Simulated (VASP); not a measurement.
Cd3Te2, 5 atoms in the cell. It takes space group R32 (No. 155, trigonal). The conventional cell has a = 7.690 Å, b = 7.690 Å, c = 9.402 Å, α = 90.00°, β = 90.00°, γ = 120.00°. Cd (site symmetry 2) has 4 Te at 3.00 to 3.09 Å and 4 Cd at 3.29 to 3.43 Å within 3.9 Å. Within 3.9 Å of Te (site symmetry 3) lie 6 Cd at 3.00 to 3.09 Å. The cell was generated, and may not be a known phase.

| Item | Value |
| --- | --- |
| Program | VASP 6.6.1 |
| Task | single point |
| Functional | PBE |
| Potentials or basis | VASP PAW PBE potentials, release 64 (Cd, Te) |
| Cutoff | 500 eV |
| k mesh | 3 × 3 × 3 |
| Occupations | gaussian, width 0.2 eV |
| Spin | no spin polarisation |
| Dipole correction | no |
| Further INCAR settings | ALGO = Normal; EDIFF = 1e-06; NBANDS = 32 |

Potentials or basis: VASP PAW PBE potentials, release 64 (Cd, Te).

Launch:

```console
$ cat potpaw_PBE.64/Cd/POTCAR potpaw_PBE.64/Te/POTCAR > POTCAR
$ mpirun -np 1 vasp_std > vasp.out
```

Hardware: 1 thread of Intel Xeon 8481C (shared host).

Question: Estimate the wall time of this run.

Answer: Wall time 31 s on 1 thread of Intel Xeon 8481C (shared host), peak memory 0.25 GiB. Counts: scf iterations 14, k points 6.
